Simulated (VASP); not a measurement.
# BN (P6_3mc) in VASP: further runs

Runs on BN. Level: LDA. Tasks: vibrations by perturbation theory, elastic constants.

Everything below comes from runs of VASP 6.6.1. Logs are shortened: lines on timing, memory, paths and dates and some standing lists are left out, and cuts for length are marked.

### 1 The cell of the first run

It takes space group P6_3mc (No. 186, hexagonal). The conventional cell has a = 2.517 Å, b = 2.517 Å, c = 4.165 Å, α = 90.00°, β = 90.00°, γ = 120.00°. B (site symmetry 3m) has 4 N at 1.54 to 1.56 Å within 2.1 Å. Within 2.1 Å of N (site symmetry 3m) lie 4 B at 1.54 to 1.56 Å.

### 2 Vibrations by perturbation theory, LDA

INCAR

```
SYSTEM = BN
PREC     = Accurate       ! precision mode
ENCUT    = 520            ! plane-wave cutoff, eV
EDIFF    = 1E-8           ! SCF threshold, eV
ISMEAR   = 0              ! smearing method
SIGMA    = 0.01           ! smearing width, eV
LREAL    = .FALSE.        ! projectors in reciprocal space
LASPH    = .TRUE.         ! aspherical terms in the spheres
NELM     = 80             ! most SCF steps
ALGO     = Normal         ! electronic algorithm
ISIF     = 2              ! what is computed and relaxed
LWAVE    = .FALSE.        ! write WAVECAR
LCHARG   = .FALSE.        ! write CHGCAR
GGA      = CA             ! functional
NBANDS   = 16             ! bands
IBRION   = 8              ! ionic algorithm
NSW      = 1              ! ionic steps
LEPSILON = .TRUE.         ! dielectric tensor by DFPT
```

KPOINTS

```
regular mesh
0
G
  12 12 6
  0 0 0
```

POSCAR

```
BN
1.0
    2.5169476407      0.0000000000      0.0000000000
   -1.2584738203      2.1797405969      0.0000000000
    0.0000000000      0.0000000000      4.1651012075
B N
2 2
Direct
    0.6666666667      0.3333333333      0.9996713841
    0.3333333333      0.6666666667      0.4996713841
    0.6666666667      0.3333333333      0.6253286159
    0.3333333333      0.6666666667      0.1253286159
```

Potentials or basis: VASP PAW LDA potentials, release 64 (B, N).

On the command line:

```sh
$ cat potpaw_LDA.64/B/POTCAR potpaw_LDA.64/N/POTCAR > POTCAR
$ mpirun -np 1 vasp_std > vasp.out
```

OUTCAR:

```text
SYSTEM = BN
   PREC = Accurate
   ENCUT = 520
   EDIFF = 1E-8
   ISMEAR = 0
   LREAL = .FALSE.
   LASPH = .TRUE.
   NELM = 80
   ISIF = 2
   GGA = CA
   IBRION = 8
   NSW = 1
   LEPSILON = .TRUE.

 ion  position               nearest neighbor table
   1  0.667  0.333  1.000-   4 1.54   4 1.54   4 1.54   3 1.56
   2  0.333  0.667  0.500-   3 1.54   3 1.54   3 1.54   4 1.56
   3  0.667  0.333  0.625-   2 1.54   2 1.54   2 1.54   1 1.56
   4  0.333  0.667  0.125-   1 1.54   1 1.54   1 1.54   2 1.56

  LATTYP: Found a hexagonal cell.
 ALAT       =     2.5169476407
 C/A-ratio  =     1.6548223492

  Lattice vectors:

 A1 = (   2.5169476407,   0.0000000000,   0.0000000000)
 A2 = (  -1.2584738203,   2.1797405969,   0.0000000000)
 A3 = (   0.0000000000,   0.0000000000,   4.1651012075)

Analysis of symmetry for initial positions (statically):
=====================================================================
 Subroutine PRICEL returns:
 Original cell was already a primitive cell.

 Routine SETGRP: Setting up the symmetry group for a
 hexagonal supercell.

 Subroutine GETGRP returns: Found 12 space group operations
 (whereof  6 operations were pure point group operations)
 out of a pool of 24 trial point group operations.

The static configuration has the point symmetry C_3v.
 The point group associated with its full space group is C_6v.

Analysis of symmetry for dynamics (positions and initial velocities):
=====================================================================
 Subroutine PRICEL returns:
 Original cell was already a primitive cell.

 Routine SETGRP: Setting up the symmetry group for a
 hexagonal supercell.

 Subroutine GETGRP returns: Found 12 space group operations
[... 731 lines left out ...]
 ---------------------------------------------------------------------------------
 ion    1
    1     1.80524     0.00000     0.00000
    2     0.00000     1.80524    -0.00000
    3     0.00000    -0.00000     1.89934
 ion    2
    1     1.80524     0.00000     0.00000
    2     0.00000     1.80524     0.00000
    3     0.00000     0.00000     1.89934
 ion    3
    1    -1.80524    -0.00000    -0.00000
    2    -0.00000    -1.80524     0.00000
    3     0.00000     0.00000    -1.89934
 ion    4
    1    -1.80524    -0.00000     0.00000
    2    -0.00000    -1.80524     0.00000
    3     0.00000    -0.00000    -1.89934

 INTERNAL STRAIN TENSOR FOR ION    4 for displacements in x,y,z  (eV/Angst):
          X           Y           Z          XY          YZ          ZX
  --------------------------------------------------------------------------------
  x    -0.00000     0.00000     0.00000    -5.75896    -0.00000    -3.39473
  y    -5.75896     5.75896    -0.00000     0.00000    -3.52056    -0.00000
  z    -2.14026    -2.14026     1.91788    -0.00000     0.00000     0.00000

 SECOND DERIVATIVES (NOT SYMMETRIZED)
 ------------------------------------
               1X          1Y          1Z          2X          2Y          2Z          3X          3Y          3Z          4X          4Y          4Z
  1X   -27.008303   -0.000000    0.000000    0.208660    0.000000   -0.000000    4.889144    0.000000   -0.000000   21.910500    0.000000    0.000000
  1Y    -0.000000  -27.008303    0.000000    0.000000    0.208660    0.000000    0.000000    4.889144   -0.000000    0.000000   21.910500    0.000000
  1Z     0.000000    0.000000  -37.297633    0.000000   -0.000000   12.075796    0.000000    0.000000    9.885746    0.000000    0.000000   15.336091
  2X     0.208660    0.000000    0.000000  -27.008303   -0.000000   -0.000000   21.910500    0.000000   -0.000000    4.889144    0.000000   -0.000000
  2Y     0.000000    0.208660    0.000000   -0.000000  -27.008303    0.000000    0.000000   21.910500    0.000000    0.000000    4.889144    0.000000
  2Z     0.000000    0.000000   12.075796   -0.000000    0.000000  -37.297633    0.000000   -0.000000   15.336091    0.000000   -0.000000    9.885746
  3X     4.886977    0.000000   -0.000000   21.913437    0.000000    0.000000  -27.208356   -0.000000    0.000000    0.407943    0.000000   -0.000000
  3Y     0.000000    4.886977    0.000000    0.000000   21.913437    0.000000   -0.000000  -27.208356    0.000000    0.000000    0.407943   -0.000000
  3Z     0.000000   -0.000000    9.841402    0.000000    0.000000   15.386741    0.000000   -0.000000  -39.863944    0.000000    0.000000   14.635802
  4X    21.913437    0.000000   -0.000000    4.886977    0.000000    0.000000    0.407943    0.000000    0.000000  -27.208356   -0.000000    0.000000
  4Y     0.000000   21.913437    0.000000    0.000000    4.886977    0.000000    0.000000    0.407943    0.000000   -0.000000  -27.208356    0.000000
  4Z     0.000000    0.000000   15.386741   -0.000000    0.000000    9.841402    0.000000   -0.000000   14.635802   -0.000000    0.000000  -39.863944

 Eigenvectors and eigenvalues of the dynamical matrix
 ----------------------------------------------------

   1 f  =   34.213650 THz   214.970702 2PiTHz 1141.244514 cm-1   141.496222 meV
             X         Y         Z           dx          dy          dz
      1.258474  0.726580  4.163732    -0.000000    0.000000   -0.632918
     -0.000000  1.453160  2.081182    -0.000000    0.000000    0.632918
      1.258474  0.726580  2.604557     0.000000   -0.000000   -0.315301
     -0.000000  1.453160  0.522006     0.000000   -0.000000    0.315301
[... 71 lines left out ...]
  12 f/i=    0.001970 THz     0.012380 2PiTHz    0.065722 cm-1     0.008149 meV
             X         Y         Z           dx          dy          dz
      1.258474  0.726580  4.163732     0.000000   -0.000000    0.466786
     -0.000000  1.453160  2.081182     0.000000   -0.000000    0.466786
      1.258474  0.726580  2.604557     0.000000   -0.000000    0.531141
     -0.000000  1.453160  0.522006     0.000000   -0.000000    0.531141

--------------------------------------------------------------------------------------------------------

 MACROSCOPIC STATIC DIELECTRIC TENSOR IONIC CONTRIBUTION
 ------------------------------------------------------
           1.925861     0.000000    -0.000000
           0.000000     1.925861     0.000000
          -0.000000     0.000000     2.264982
 ------------------------------------------------------

 ELASTIC MODULI CONTR FROM IONIC RELAXATION (kBar)
 Direction    XX          YY          ZZ          XY          YZ          ZX
 --------------------------------------------------------------------------------
 XX        -194.1760    142.7336     23.2034     -0.0000     -0.0000     -0.0000
 YY         142.7336   -194.1760     23.2034     -0.0000     -0.0000      0.0000
 ZZ          23.2034     23.2034    -20.9321      0.0000      0.0000     -0.0000
 XY          -0.0000     -0.0000      0.0000   -168.4548     -0.0000      0.0000
 YZ          -0.0000     -0.0000      0.0000      0.0000    -64.3760     -0.0000
 ZX          -0.0000      0.0000     -0.0000      0.0000     -0.0000    -56.6977
 --------------------------------------------------------------------------------

 PIEZOELECTRIC TENSOR IONIC CONTR  for field in x, y, z        (C/m^2)
          XX          YY          ZZ          XY          YZ          ZX
  --------------------------------------------------------------------------------
  x     0.00000    -0.00000     0.00000    -0.00000     0.00000     0.31093
  y     0.00000    -0.00000    -0.00000    -0.00000     0.33132     0.00000
  z     0.22712     0.22712    -0.20489     0.00000     0.00000    -0.00000
```

Wall time 4.4 min (1 thread of Intel Xeon 6975P-C (Granite Rapids), shared host); peak memory 0.41 GiB.

Results:

| Item | Value |
| --- | --- |
| Electronic dielectric tensor (diagonal) | 4.52, 4.52, 4.67 |
| Born charges (mean of the diagonal) | B +1.84; N -1.84 e |
| Highest phonon frequency at Γ, LO-TO splitting left out | 1141 cm⁻¹ |

Phonon frequencies in cm⁻¹ (negative: imaginary):
| q point | frequencies |
| --- | --- |
| (0.000, 0.000, 0.000) | 0 0 0 476 476 997 997 999 1060 1093 1093 1141 |

Electronic dielectric tensor:
```
4.52 0.00 0.00
0.00 4.52 0.00
0.00 0.00 4.67
```

Born effective charge tensors (e):
atom 1, B
```
1.81 0.00 0.00
0.00 1.81 0.00
0.00 0.00 1.90
```
atom 2, B
```
1.81 0.00 0.00
0.00 1.81 0.00
0.00 0.00 1.90
```
atom 3, N
```
-1.81  0.00  0.00
 0.00 -1.81  0.00
 0.00  0.00 -1.90
```
atom 4, N
```
-1.81  0.00  0.00
 0.00 -1.81  0.00
 0.00  0.00 -1.90
```

Caveat: the cell stands under pressure or tension, which shifts response properties.

### 3 Elastic constants, LDA

This run uses another cell than the first one, of 5.65 Å³/atom.

INCAR

```
  PREC = Accurate
  ENCUT = 600
  EDIFF = 1E-8
  ISMEAR = 0
  SIGMA = 0.01
  LREAL = F
  LASPH = T
  NELM = 100
  ALGO = Normal
  ISIF = 3
  LWAVE = F
  LCHARG = T
  GGA = CA
  IBRION = 6
  NFREE = 2
  POTIM = 0.015
  NSW = 1
```

KPOINTS

```
Automatic mesh
0
Gamma
  12 12 6
```

POSCAR

```
BN
1.0
    2.5069531345      0.0000000000      0.0000000000
   -1.2534765672      2.1710851006      0.0000000000
    0.0000000000      0.0000000000      4.1488953227
B N
2 2
Direct
    0.6666666667      0.3333333333      0.9996232220
    0.3333333333      0.6666666667      0.4996232220
    0.6666666667      0.3333333333      0.6253767780
    0.3333333333      0.6666666667      0.1253767780
```

Potentials or basis: VASP PAW LDA potentials, release 64 (B, N).

On the command line:

```sh
$ cat potpaw_LDA.64/B/POTCAR potpaw_LDA.64/N/POTCAR > POTCAR
$ mpirun -np 1 vasp_std > vasp.out
```

OUTCAR:

```text
PREC = Accurate
   ENCUT = 600
   EDIFF = 1E-8
   ISMEAR = 0
   LREAL = F
   LASPH = T
   NELM = 100
   ISIF = 3
   GGA = CA
   IBRION = 6
   NFREE = 2
   POTIM = 0.015
   NSW = 1

 ion  position               nearest neighbor table
   1  0.667  0.333  1.000-   4 1.54   4 1.54   4 1.54   3 1.55
   2  0.333  0.667  0.500-   3 1.54   3 1.54   3 1.54   4 1.55
   3  0.667  0.333  0.625-   2 1.54   2 1.54   2 1.54   1 1.55
   4  0.333  0.667  0.125-   1 1.54   1 1.54   1 1.54   2 1.55

  LATTYP: Found a hexagonal cell.
 ALAT       =     2.5069531345
 C/A-ratio  =     1.6549552784

  Lattice vectors:

 A1 = (   2.5069531345,   0.0000000000,   0.0000000000)
 A2 = (  -1.2534765672,   2.1710851006,   0.0000000000)
 A3 = (   0.0000000000,   0.0000000000,   4.1488953227)

[... 806 lines left out ...]

 INTERNAL STRAIN TENSOR FOR ION    4 for displacements in x,y,z  (eV/Angst):
          X           Y           Z          XY          YZ          ZX
  --------------------------------------------------------------------------------
  x    -0.00000     0.00000     0.00000    -6.28483    -0.00000    -3.85247
  y    -6.28483     6.28483     0.00000     0.00000    -3.85247    -0.00000
  z    -2.47735    -2.47735     2.61131    -0.00000     0.00000     0.00000

 Eigenvectors and eigenvalues of the dynamical matrix
 ----------------------------------------------------

   1 f  =   34.495549 THz   216.741927 2PiTHz 1150.647661 cm-1   142.662064 meV
             X         Y         Z           dx          dy          dz
      1.253477  0.723695  4.147332    -0.000000    0.000000    0.638305
     -0.000000  1.447390  2.072884    -0.000000   -0.000000   -0.638305
      1.253477  0.723695  2.594623     0.000000    0.000000    0.304247
     -0.000000  1.447390  0.520175     0.000000    0.000000   -0.304247
[... 71 lines left out ...]
  12 f/i=    0.000566 THz     0.003553 2PiTHz    0.018865 cm-1     0.002339 meV
             X         Y         Z           dx          dy          dz
      1.253477  0.723695  4.147332    -0.000000    0.000000   -0.466762
     -0.000000  1.447390  2.072884    -0.000000    0.000000   -0.466762
      1.253477  0.723695  2.594623    -0.000000    0.000000   -0.531162
     -0.000000  1.447390  0.520175    -0.000000    0.000000   -0.531162

--------------------------------------------------------------------------------------------------------

 ELASTIC MODULI CONTR FROM IONIC RELAXATION (kBar)
 Direction    XX          YY          ZZ          XY          YZ          ZX
 --------------------------------------------------------------------------------
 XX        -231.1836    164.2446     35.2889     -0.0000     -0.0000      0.0000
 YY         164.2446   -231.1836     35.2889     -0.0000      0.0000     -0.0000
 ZZ          35.2889     35.2889    -37.2071      0.0000      0.0000     -0.0000
 XY          -0.0000     -0.0000      0.0000   -197.7141     -0.0000      0.0000
 YZ          -0.0000      0.0000      0.0000     -0.0000    -76.3836     -0.0000
 ZX           0.0000     -0.0000     -0.0000      0.0000     -0.0000    -76.3836
 --------------------------------------------------------------------------------

 TOTAL ELASTIC MODULI (kBar)
 Direction    XX          YY          ZZ          XY          YZ          ZX
 --------------------------------------------------------------------------------
 XX       10319.6867   1620.0364    701.6539      0.0000     -0.0000      0.0000
 YY        1620.0364  10319.6867    701.6539      0.0000      0.0000     -0.0000
 ZZ         701.6539    701.6539  11531.5713      0.0000      0.0000     -0.0000
 XY           0.0000      0.0000      0.0000   4349.8252     -0.0000      0.0000
 YZ          -0.0000      0.0000      0.0000     -0.0000   3537.3578      0.0000
 ZX           0.0000     -0.0000     -0.0000      0.0000      0.0000   3537.3578
 --------------------------------------------------------------------------------
```

Wall time 6.2 min (1 thread of Intel Xeon 6975P-C (Granite Rapids), shared host); peak memory 0.35 GiB.

Results:

* Voigt bulk modulus: 433 GPa
* Highest phonon frequency at Γ, LO-TO splitting left out: 1151 cm⁻¹

Phonon frequencies in cm⁻¹ (negative: imaginary):
```tsv
q point	frequencies
(0.000, 0.000, 0.000)	0 0 0 478 478 1014 1014 1015 1077 1108 1108 1151
```

Elastic tensor in Voigt notation (GPa, in the Cartesian axes of the cell as first typed):
```
1041  171   79    0    0    0
 171 1041   79    0    0    0
  79   79 1162    0    0    0
   0    0    0  354    0    0
   0    0    0    0  354    0
   0    0    0    0    0  435
```

Clamped-ion elastic tensor (GPa):
```
1064  154   75    0    0    0
 154 1064   75    0    0    0
  75   75 1166    0    0    0
   0    0    0  361    0    0
   0    0    0    0  361    0
   0    0    0    0    0  455
```

Pressure term: the cell is under a pressure of 8.8 GPa, the mean of the first three numbers on OUTCAR's first "in kB" line. By convention, VASP's IBRION = 6 tables give the curvature of the energy in logarithmic strain, while the moduli and stability follow from the slopes of stress against strain. In a stressed cell the two differ by the pressure in the nine constants of the upper-left block (C11, C12, …, C33). So 8.8 GPa was added to those nine, and the others, such as C44, are unchanged. That makes C11 1041 GPa in place of 1032, and the Voigt bulk modulus 433 GPa in place of 425. The table in the OUTCAR excerpt is as VASP printed it.

Caveat: the cell is under stress, which shifts elastic constants.
